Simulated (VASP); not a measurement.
Here is a VASP 6.6.1 calculation.

The input INCAR:

```
SYSTEM = In3GaSbN
  PREC = Accurate
  ENCUT = 600
  EDIFF = 1E-6
  ISMEAR = 0
  SIGMA = 0.1
  LREAL = .False.
  LASPH = .True.
  NELM = 60
  ALGO = Normal
  ISIF = 3
  LWAVE = .False.
  LCHARG = .False.
  GGA = PE
  IBRION = 2
  NSW = 90
  EDIFFG = -0.04
```

KPOINTS

```
regular mesh
0
Gamma
  4 4 4
  0 0 0
```

POSCAR

```
In3GaSbN
1.0
    3.0839212800     -3.8843530100      0.0000000000
    3.0839212800      3.8843530100      0.0000000000
    0.0000000000      0.0000000000      6.1875521100
In Ga Sb N
3 1 1 1
Direct
    0.2407268600      0.7592731400      0.5000000000
    0.7592731400      0.2407268600      0.5000000000
    0.0000000000      0.0000000000      0.0000000000
    0.5000000000      0.5000000000      0.0000000000
    0.5000000000      0.5000000000      0.5000000000
    0.0000000000      0.0000000000      0.5000000000
```

Potentials or basis: VASP PAW PBE potentials, release 64 (In_d, Ga_d, Sb, N).

The run is started by

```bash
$ cat potpaw_PBE.64/In_d/POTCAR potpaw_PBE.64/Ga_d/POTCAR potpaw_PBE.64/Sb/POTCAR potpaw_PBE.64/N/POTCAR > POTCAR
$ mpirun -np 1 vasp_std > vasp.out
```

(1) Predict the relaxed cell.

(2) What does it give for the relaxed volume?

## Answers

(1) a = 5.921 Å, b = 5.921 Å, c = 5.637 Å, α = 90.00°, β = 90.00°, γ = 125.54°.

(2) 26.80 Å³/atom.

Caveat: a cell axis changed by over 15 % at a fixed basis, so the end point is rough.

Cost: the PBE cell relaxation behind this (6 atoms in its input) took 37 min of wall time on one MPI rank of Intel Xeon Platinum 8488C (Sapphire Rapids). The host was shared with other jobs, which can slow a run.
